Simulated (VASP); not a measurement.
Set up this calculation in VASP 6.6.1, as the native input.

```
Task                   : single point
Functional             : PBE
Potentials or basis    : VASP PAW PBE potentials, release 64 (Ca_sv, C, O)
Cutoff                 : 520 eV
k mesh                 : 4 × 4 × 1
Occupations            : gaussian, width 0.1 eV
Spin                   : no spin polarisation
Dipole correction      : yes
Further INCAR settings : ALGO = Normal; EDIFF = 1e-07; NBANDS = 56
```

The structure of Ca8CO lies in POSCAR:

```
Ca8CO
1.0
    7.8132359319      0.0000000000      0.0000000000
    0.0000000000      7.8132359319      0.0000000000
    0.0000000000      0.0000000000     20.6093934330
Ca C O
8 1 1
Direct
    0.2500000000      0.2500000000      0.1940862555
    0.2500000000      0.7500000000      0.1940862555
    0.7500000000      0.2500000000      0.1940862555
    0.7500000000      0.7500000000      0.1940862555
    0.0000000000      0.0000000000      0.3206981057
    0.0000000000      0.5000000000      0.3206981057
    0.5000000000      0.0000000000      0.3206981057
    0.5000000000      0.5000000000      0.3206981057
    0.1494654703      0.7500000000      0.3905691577
    0.3505345297      0.7500000000      0.3905691577
```

These files were run (other wordings do the same):

INCAR

```
PREC = Accurate ; ENCUT = 520
EDIFF = 1E-7 ; ISMEAR = 0
SIGMA = 0.1 ; LREAL = F
LASPH = T ; NELM = 100
ALGO = Normal ; ISIF = 2
LWAVE = F ; LCHARG = F
LDIPOL = T ; IDIPOL = 3
DIPOL = 0.5 0.5 0.284 ; GGA = PE
NBANDS = 56
```

KPOINTS

```
regular mesh
0
Gamma
  4 4 1
```

Potentials or basis: VASP PAW PBE potentials, release 64 (Ca_sv, C, O).

Launch:

```sh
$ cat potpaw_PBE.64/Ca_sv/POTCAR potpaw_PBE.64/C/POTCAR potpaw_PBE.64/O/POTCAR > POTCAR
$ mpirun -np 1 vasp_std > vasp.out
```

It gave:

The largest force is 5.276 eV/Å. The band gap on the k mesh is zero (filled and empty bands touch).

Run time: 56 min on 1 thread of Oxide Virtual Turin-like Processor, with other jobs on the host, peak memory 1.3 GiB.
